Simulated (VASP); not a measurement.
Crystal: Zn2CdSe3.

```
Zn Cd Se
1.0
    -2.01133    2.01133    8.53335
     2.01133   -2.01133    8.53335
     2.01133    2.01133   -8.53335
Zn Cd Se
2 1 3
Direct
  0.83333 0.83333 0.00000
  0.16667 0.16667 0.00000
  0.50000 0.50000 0.00000
  0.41667 0.91667 0.50000
  0.08333 0.58333 0.50000
  0.75000 0.25000 0.50000
```

- Program: VASP 6.6.1
- Task: relaxation of cell and atoms
- Functional: PBE
- Potentials or basis: VASP PAW PBE potentials, release 64 (Zn, Cd, Se)
- Cutoff: 600 eV
- k mesh: 6 × 6 × 6
- Occupations: gaussian, width 0.1 eV
- Spin: no spin polarisation

At the start: pressure 8.2 GPa; volume 23.01 Å³/atom.

**Question.** Where does the relaxation end?

**Answer.** Over 8 steps the energy falls by 108.8 meV/atom and the volume is 25.52 Å³/atom (+10.9 %); space group I-4m2 (No. 119, to 0.1 Å) before and after.

Step by step:
```tsv
step	energy change (eV)	largest force (eV/Å)	pressure (GPa)	volume (Å³)
1	0.0000	1.8556	8.20	138.08
2	-0.5075	0.4165	-2.48	162.98
3	-0.5471	0.6601	-0.74	156.88
4	-0.5956	0.4232	-0.37	155.35
5	-0.6342	0.3511	0.48	152.22
6	-0.6491	0.1651	-0.06	153.71
7	-0.6505	0.1043	-0.26	154.30
8	-0.6526	0.0188	0.12	153.14
```

Final structure:
```
Zn Cd Se
1.0
    -2.07561    2.07561    8.88635
     2.07561   -2.07561    8.88635
     2.07561    2.07561   -8.88635
Zn Cd Se
2 1 3
Direct
  0.82833 0.82833 0.00000
  0.17167 0.17167 0.00000
  0.50000 0.50000 0.00000
  0.40610 0.90610 0.50000
  0.09390 0.59390 0.50000
  0.75000 0.25000 0.50000
```

The PBE cell relaxation behind this (6 atoms in its input) took 25 min of wall time on one MPI rank of Intel Xeon 6975P-C (Granite Rapids). Command: `mpirun -np 1 vasp_std > vasp.out`. The host was shared with other jobs, which can slow a run.
